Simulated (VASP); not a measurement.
# Ti18Si in VASP: single point with PBE+D3(BJ)

Aim: the single point of Ti18Si with PBE+D3(BJ).

Everything below comes from runs of VASP 6.6.1. Logs are shortened: lines on timing, memory, paths and dates and some standing lists are left out, and cuts for length are marked.

## (1) The cell of the first run

The cell holds a slab with vacuum, 19 atoms: a = 5.571 Å, b = 7.785 Å, c = 21.520 Å, α = 90.00°, β = 90.00°, γ = 90.00°.

## (2) Single point, PBE+D3(BJ)

Input file INCAR:

```
SYSTEM = Ti18Si
PREC = Accurate ; ENCUT = 520
EDIFF = 1E-7 ; ISMEAR = 0
SIGMA = 0.1 ; LREAL = Auto
LASPH = .TRUE. ; NELM = 60
ALGO = Normal ; ISIF = 2
LWAVE = .FALSE. ; LCHARG = .TRUE.
LDIPOL = .TRUE. ; IDIPOL = 3
DIPOL = 0.5 0.5 0.300 ; GGA = PE
IVDW = 12 ; LELF = .TRUE.
LVHAR = .TRUE. ; LVACPOTAV = .TRUE.
NBANDS = 125
```

Input file KPOINTS:

```
regular mesh
0
G
  5 4 1
  0 0 0
```

Input file POSCAR:

```
Ti18Si
1.0
    5.5706966049      0.0000000000      0.0000000000
    0.0000000000      7.7847098564      0.0000000000
    0.0000000000      0.0000000000     21.5200068025
Ti Si
18 1
Direct
    0.0000000000      0.5000000000      0.1858735472
    0.5000000000      0.5000000000      0.1858735472
    0.2500000000      0.1666666667      0.1858735472
    0.7500000000      0.1666666667      0.1858735472
    0.2500000000      0.8333333333      0.1858735472
    0.7500000000      0.8333333333      0.1858735472
    0.0000000000      0.0000000000      0.2887684190
    0.5000000000      0.0000000000      0.2887684190
    0.2500000000      0.6672597319      0.2880966778
    0.7500000000      0.6672597319      0.2880966778
    0.2500000000      0.3327402681      0.2880966778
    0.7500000000      0.3327402681      0.2880966778
    0.0000000000      0.5000000000      0.3885221775
    0.5000000000      0.5000000000      0.3885221775
    0.2500000000      0.1667007587      0.3912641329
    0.7500000000      0.1667007587      0.3912641329
    0.2500000000      0.8332992413      0.3912641329
    0.7500000000      0.8332992413      0.3912641329
    0.5000000000      0.4167007587      0.5074350999
```

Potentials or basis: VASP PAW PBE potentials, release 64 (Ti_sv, Si).

Command:

```bash
cat potpaw_PBE.64/Ti_sv/POTCAR potpaw_PBE.64/Si/POTCAR > POTCAR
mpirun -np 1 vasp_std > vasp.out
```

OUTCAR:

```text
SYSTEM = Ti18Si
   PREC = Accurate
   ENCUT = 520
   EDIFF = 1E-7
   ISMEAR = 0
   LREAL = Auto
   LASPH = .TRUE.
   NELM = 60
   ISIF = 2
   GGA = PE
   IVDW = 12
 IVDW          = 12

 ion  position               nearest neighbor table
   1  0.000  0.500  0.186-   2 2.79   2 2.79  10 2.91  11 2.91  12 2.91   9 2.91
   2  0.500  0.500  0.186-   1 2.79   1 2.79  10 2.91  11 2.91  12 2.91   9 2.91
   3  0.250  0.167  0.186-  11 2.55   5 2.59   4 2.79   4 2.79   7 2.92   8 2.92
   4  0.750  0.167  0.186-  12 2.55   6 2.59   3 2.79   3 2.79   7 2.92   8 2.92
   5  0.250  0.833  0.186-   9 2.55   3 2.59   6 2.79   6 2.79   7 2.92   8 2.92
   6  0.750  0.833  0.186-  10 2.55   4 2.59   5 2.79   5 2.79   7 2.92   8 2.92
   7  0.000  0.000  0.289-   8 2.79   8 2.79  16 2.91  17 2.91  18 2.91  15 2.91   5 2.92   6 2.92
                             3 2.92   4 2.92
   8  0.500  0.000  0.289-   7 2.79   7 2.79  16 2.91  17 2.91  18 2.91  15 2.91   5 2.92   6 2.92
                             3 2.92   4 2.92
   9  0.250  0.667  0.288-   5 2.55  17 2.57  11 2.60  10 2.79  10 2.79  13 2.88  14 2.88   2 2.91
                             1 2.91
  10  0.750  0.667  0.288-   6 2.55  18 2.57  12 2.60   9 2.79   9 2.79  13 2.88  14 2.88   2 2.91
                             1 2.91
  11  0.250  0.333  0.288-   3 2.55  15 2.57   9 2.60  12 2.79  12 2.79  13 2.88  14 2.88   2 2.91
                             1 2.91
  12  0.750  0.333  0.288-   4 2.55  16 2.57  10 2.60  11 2.79  11 2.79  13 2.88  14 2.88   2 2.91
                             1 2.91
  13  0.000  0.500  0.389-  14 2.79  14 2.79  11 2.88  12 2.88   9 2.88  10 2.88
  14  0.500  0.500  0.389-  19 2.64  13 2.79  13 2.79  12 2.88   9 2.88  10 2.88  11 2.88
  15  0.250  0.167  0.391-  11 2.57  17 2.60  16 2.79  16 2.79   7 2.91   8 2.91
  16  0.750  0.167  0.391-  12 2.57  18 2.60  15 2.79  15 2.79   7 2.91   8 2.91
  17  0.250  0.833  0.391-   9 2.57  15 2.60  18 2.79  18 2.79   7 2.91   8 2.91
  18  0.750  0.833  0.391-  10 2.57  16 2.60  17 2.79  17 2.79   7 2.91   8 2.91
  19  0.500  0.417  0.507-  14 2.64

  LATTYP: Found a simple orthorhombic cell.
 ALAT       =     5.5706966049
 B/A-ratio  =     1.3974392089
 C/A-ratio  =     3.8630728487

  Lattice vectors:

 A1 = (   5.5706966049,   0.0000000000,   0.0000000000)
 A2 = (   0.0000000000,   7.7847098564,   0.0000000000)
 A3 = (   0.0000000000,   0.0000000000,  21.5200068025)

Analysis of symmetry for initial positions (statically):
=====================================================================
 Subroutine PRICEL returns:
 Original cell was already a primitive cell.

 Routine SETGRP: Setting up the symmetry group for a
 simple orthorhombic supercell.

 Subroutine GETGRP returns: Found  2 space group operations
 (whereof  2 operations were pure point group operations)
 out of a pool of  8 trial point group operations.

The static configuration has the point symmetry C_1h.

Analysis of symmetry for dynamics (positions and initial velocities):
=====================================================================
 Subroutine PRICEL returns:
 Original cell was already a primitive cell.

 Routine SETGRP: Setting up the symmetry group for a
 simple orthorhombic supercell.

 Subroutine GETGRP returns: Found  2 space group operations
 (whereof  2 operations were pure point group operations)
 out of a pool of  8 trial point group operations.

The dynamic configuration has the point symmetry C_1h.

 Subroutine INISYM returns: Found  2 space group operations
 (whereof  2 operations are pure point group operations),
 and found     1 'primitive' translations

----------------------------------------------------------------------------------------

                                     Primitive cell

  volume of cell :     933.2421

  direct lattice vectors                    reciprocal lattice vectors
     5.570696605  0.000000000  0.000000000     0.179510763  0.000000000  0.000000000
     0.000000000  7.784709856  0.000000000     0.000000000  0.128456939  0.000000000
     0.000000000  0.000000000 21.520006802     0.000000000  0.000000000  0.046468387

  length of vectors
     5.570696605  7.784709856 21.520006802     0.179510763  0.128456939  0.046468387

  position of ions in fractional coordinates (direct lattice)
     0.000000000  0.500000000  0.185873547
     0.500000000  0.500000000  0.185873547
     0.250000000  0.166666667  0.185873547
     0.750000000  0.166666667  0.185873547
     0.250000000  0.833333333  0.185873547
     0.750000000  0.833333333  0.185873547
[... 11 lines left out ...]
     0.750000000  0.833299241  0.391264133
     0.500000000  0.416700759  0.507435100

  ion indices of the primitive-cell ions
   primitive index   ion index
                 1           1
                 2           2
                 3           3
                 4           4
                 5           5
                 6           6
[... 11 lines left out ...]
                18          18
                19          19

----------------------------------------------------------------------------------------

 KPOINTS: regular mesh

Automatic generation of k-mesh.
 Grid dimensions read from file:
 generate k-points for:    5    4    1

 Generating k-lattice:

  Cartesian coordinates                     Fractional coordinates (reciprocal lattice)
     0.035902153  0.000000000  0.000000000     0.200000000  0.000000000  0.000000000
     0.000000000  0.032114235  0.000000000     0.000000000  0.250000000  0.000000000
     0.000000000  0.000000000  0.046468387     0.000000000  0.000000000  1.000000000

  Length of vectors
     0.035902153  0.032114235  0.046468387

  Shift w.r.t. Gamma in fractional coordinates (k-lattice)
     0.000000000  0.000000000  0.000000000

 Subroutine IBZKPT returns following result:
 ===========================================

 Found      9 irreducible k-points:

 Following reciprocal coordinates:
            Coordinates               Weight
  0.000000  0.000000  0.000000      1.000000
  0.200000  0.000000  0.000000      2.000000
  0.400000  0.000000  0.000000      2.000000
  0.000000  0.250000  0.000000      2.000000
  0.200000  0.250000  0.000000      4.000000
  0.400000  0.250000  0.000000      4.000000
  0.000000  0.500000  0.000000      1.000000
  0.200000  0.500000  0.000000      2.000000
  0.400000  0.500000  0.000000      2.000000
   k-points           NKPTS =      9   k-points in BZ     NKDIM =      9   number of bands    NBANDS=    125
   number of dos      NEDOS =    301   number of ions     NIONS =     19
   total plane-waves  NPLWV = 403200
   dimension x,y,z NGX =    42 NGY =   60 NGZ =  160
   dimension x,y,z NGXF=    84 NGYF=  120 NGZF=  320
   ions per type =              18   1
   NGX,Y,Z   is equivalent  to a cutoff of  12.53, 12.81, 12.36 a.u.
   NGXF,Y,Z  is equivalent  to a cutoff of  25.07, 25.63, 24.72 a.u.
 SYSTEM =  Ti18Si
   PREC   = accura    normal or accurate (medium, high low for compatibility)
   ISTART =      0    job   : 0-new  1-cont  2-samecut
   ICHARG =      2    charge: 1-file 2-atom 10-const
   ISPIN  =      1    spin polarized calculation?
   LNONCOLLINEAR =      F non collinear calculations
   LSORBIT =      F    spin-orbit coupling
   LASPH  =      T    aspherical Exc in radial PAW
   ENCUT  =  520.0 eV  38.22 Ry    6.18 a.u.  10.36 14.47 40.01*2*pi/ulx,y,z
   NELM   =     60;   NELMIN=  2; NELMDL= -5     # of ELM steps
   EDIFF  = 0.1E-06   stopping-criterion for ELM
   LREAL  =      T    real-space projection
   EDIFFG = 0.1E-05   stopping-criterion for IOM
   NSW    =      0    number of steps for IOM
   IBRION =     -1    ionic relax: 0-MD 1-quasi-New 2-CG
   NFREE  =      0    steps in history (QN), initial steepest desc. (CG)
   ISIF   =      2    stress and relaxation
   ISYM   =      2    0-nonsym 1-usesym 2-fastsym
   POTIM  = 0.5000    time-step for ionic-motion
   TEBEG  =    0.0;   TEEND  =   0.0 temperature during run
   PSTRESS=    0.0 pullay stress
   NELECT =     220.0000    total number of electrons
   NUPDOWN=      -1.0000    fix difference up-down
   EMIN   =  10.00;   EMAX   =-10.00  energy-range for DOS
   EFERMI =   0.00;   METHOD = LEGACY
   ISMEAR =     0;   SIGMA  =   0.10  broadening in eV -4-tet -1-fermi 0-gaus
   EFERMI_NEDOS =   21; number of points for ismear=-14 and -15
   IALGO  =     38    algorithm
   IMIX   =      4    mixing-type and parameters
     AMIX     =   0.40;   BMIX     =  1.00
     AMIX_MAG =   1.60;   BMIX_MAG =  1.00
  volume/ion in A,a.u.               =      49.12       331.46
  Fermi-wavevector in a.u.,A,eV,Ry     =   1.011310  1.911099 13.915329  1.022748
  Thomas-Fermi vector in A             =   2.144352
   LORBIT       =      0    0 simple, 1 ext, 2 COOP (PROOUT), +10 PAW based schemes
   GGA     = PE    functional components
   LHFCALC =     F    Hartree Fock is set to
   AEXX    =    0.0000 exact exchange contribution
   IVDW    =    12    specifies the selected vdW correction
   LEPSILON=     F    determine dielectric tensor
   LRPA    =     F    only Hartree local field effects (RPA)
 non-spin polarized calculation
 Gauss-broadening in eV      SIGMA  =   0.10
  energy-cutoff  :      520.00
  volume of cell :      933.24
 maximum number of plane-waves:     25209
 NGX is ok and might be reduce to    42

 dipolmoment           0.000000      0.000000     -0.060906 electrons x Angstroem

 number of electron     219.9999955 magnetization

 dipolmoment           0.000000      0.000000      0.104949 electrons x Angstroem

 Free energy of the ion-electron system (eV)
  ---------------------------------------------------
  ext. energy  EPLUGINS =         0.00000000
  ---------------------------------------------------
  free energy    TOTEN  =      -134.13979187 eV

  energy without entropy =     -133.96002671  energy(sigma->0) =     -134.04990929

 E-fermi :   0.0009     XC(G=0):  -4.9651

 val. band max:       -0.0110136014   @ k =   0.4000   0.0000   0.0000
 cond. band min:       0.0024675286   @ k =   0.4000   0.5000   0.0000
 fundamental gap:      0.0134811300
 Fermi energy:         0.0009120133

 k-point     1 :       0.0000    0.0000    0.0000
  band No.  band energies     occupation
      1     -56.9204      2.00000
      2     -56.9164      2.00000
      3     -56.8475      2.00000
      4     -56.6951      2.00000
      5     -56.6400      2.00000
      6     -56.6210      2.00000
[... 114 lines left out ...]
    121       0.7258      0.00000
    122       0.7494      0.00000

 k-point     2 :       0.2000    0.0000    0.0000
  band No.  band energies     occupation
      1     -56.9179      2.00000
      2     -56.9108      2.00000
      3     -56.8542      2.00000
      4     -56.6888      2.00000
      5     -56.6335      2.00000
      6     -56.6298      2.00000
[... 873 lines left out ...]
      5     -56.6425      2.00000
      6     -56.6370      2.00000
[... 114 lines left out ...]
    121       0.7061      0.00000
    122       0.7255      0.00000
 [bands above 122 left out]

------------------------ aborting loop because EDIFF is reached ----------------------------------------

 Edisp (eV)   -8.06513

 E8    (eV) :    -3.9800

  FORCE on cell =-STRESS in cart. coord.  units (eV):
  Direction    XX          YY          ZZ          XY          YZ          ZX
  --------------------------------------------------------------------------------------
  -------------------------------------------------------------------------------------
  Total     -11.07784    -5.49836    -4.52955     0.00000    -0.02606     0.00000
  in kB     -19.01829    -9.43952    -7.77626     0.00000    -0.04475     0.00000
  external pressure =      -12.08 kB  Pullay stress =        0.00 kB

 VOLUME and BASIS-vectors are now :
 -----------------------------------------------------------------------------
  energy-cutoff  :      520.00
  volume of cell :      933.24
      direct lattice vectors                 reciprocal lattice vectors
     5.570696605  0.000000000  0.000000000     0.179510763  0.000000000  0.000000000
     0.000000000  7.784709856  0.000000000     0.000000000  0.128456939  0.000000000
     0.000000000  0.000000000 21.520006802     0.000000000  0.000000000  0.046468387

 POSITION                                       TOTAL-FORCE (eV/Angst)
 -----------------------------------------------------------------------------------
      0.00000      3.89235      4.00000         0.000000      0.003740      0.161386
      2.78535      3.89235      4.00000         0.000000      0.010297      0.223190
      1.39267      1.29745      4.00000         0.011765     -0.002434     -0.040926
      4.17802      1.29745      4.00000        -0.011765     -0.002434     -0.040926
      1.39267      6.48726      4.00000        -0.005681     -0.018817     -0.014612
      4.17802      6.48726      4.00000         0.005681     -0.018817     -0.014612
[... 11 lines left out ...]
      4.17802      6.48699      8.42001         0.084902     -0.208720      0.205550
      2.78535      3.24389     10.92001         0.000000     -0.059509     -1.876763
 -----------------------------------------------------------------------------------
    total drift:                                0.000000     -0.000668     -0.111767

  FREE ENERGIE OF THE ION-ELECTRON SYSTEM (eV)
  ---------------------------------------------------
  free  energy   TOTEN  =      -142.2049243340 eV

  energy  without entropy=     -142.0251591792  energy(sigma->0) =     -142.11504176

 vacuum level on the upper side and lower side of the slab         4.886         4.448
```

Run time: 45 min. Hardware: 1 thread of Intel Xeon 6975P-C (Granite Rapids), shared host; peak memory 1.2 GiB.

Results:

| Item | Value |
| --- | --- |
| Free energy | -142.2049 eV |
| Largest force | 1.878 eV/Å |
| Band gap on the k mesh | zero (bands 110 and 111 overlap by 0.27 eV) |
| Dispersion energy per atom | -0.424 eV |

Forces on the atoms (eV/Å):
```
Ti   0.000  0.004  0.161
Ti   0.000  0.010  0.223
Ti   0.012 -0.002 -0.041
Ti  -0.012 -0.002 -0.041
Ti  -0.006 -0.019 -0.015
Ti   0.006 -0.019 -0.015
Ti   0.000  0.006 -0.104
Ti   0.000 -0.055 -0.005
Ti  -0.075  0.060 -0.134
Ti   0.075  0.060 -0.134
Ti  -0.044 -0.029 -0.172
Ti   0.044 -0.029 -0.172
Ti   0.000 -0.093  0.734
Ti   0.000 -0.351  0.195
Ti   0.320  0.468  0.491
Ti  -0.320  0.468  0.491
Ti  -0.085 -0.209  0.206
Ti   0.085 -0.209  0.206
Si   0.000 -0.060 -1.877
```

Levels at points of the mesh, in eV from the Fermi level:
```
           k point  band 106  band 107  band 108  band 109  band 110  band 111  band 112  band 113  band 114  band 115
(0.00, 0.00, 0.00)     -0.19     -0.19     -0.17     -0.07     -0.06     -0.05      0.05      0.11      0.17      0.17
(0.00, 0.50, 0.00)     -0.29     -0.25     -0.08     -0.03      0.22      0.23      0.26      0.30      0.32      0.32
```
